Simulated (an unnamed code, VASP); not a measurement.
## Cr in VASP and in the unnamed code

```
Cr
1.0
     0.00000    1.80263    1.80263
     1.80263    0.00000    1.80263
     1.80263    1.80263    0.00000
Cr
1
Direct
  0.00000 0.00000 0.00000
```

Alike in both runs: task relaxation of cell and atoms; functional r2SCAN; k mesh 26 × 26 × 26; occupations gaussian, width 0.1 eV; collinear spin.

|  | VASP | unnamed code |
| --- | --- | --- |
| version | VASP 6.6.1 | unnamed code |
| potentials or method | VASP PAW PBE potentials, release 64 (Cr_pv) | scalar-relativistic, plane waves, PAW |
| plane-wave cutoff (eV) | 600 | 500 |
| valence electrons in the cell | 12 | 14 |

```csv
,VASP,unnamed code,unnamed code less VASP
"gap on the k mesh at the Fermi level, each at its own relaxed structure (eV)",none,none,-
net moment per atom (μB),0.00,0.00,-0.003
relaxed volume (Å³/atom),11.65,11.63,-0.024
relaxed length of the cell vector where the two differ most in proportion (Å),2.545,2.543,-0.0018
```

VASP's potentials were made for PBE, not for r2SCAN. A gap of «none» marks a metal or a gap that the smearing closes. VASP's potentials hold 12 valence electrons a cell and the unnamed code's 14, so a difference there can come from the potentials and not from the codes. The unnamed code's warnings: seeded moment not kept.
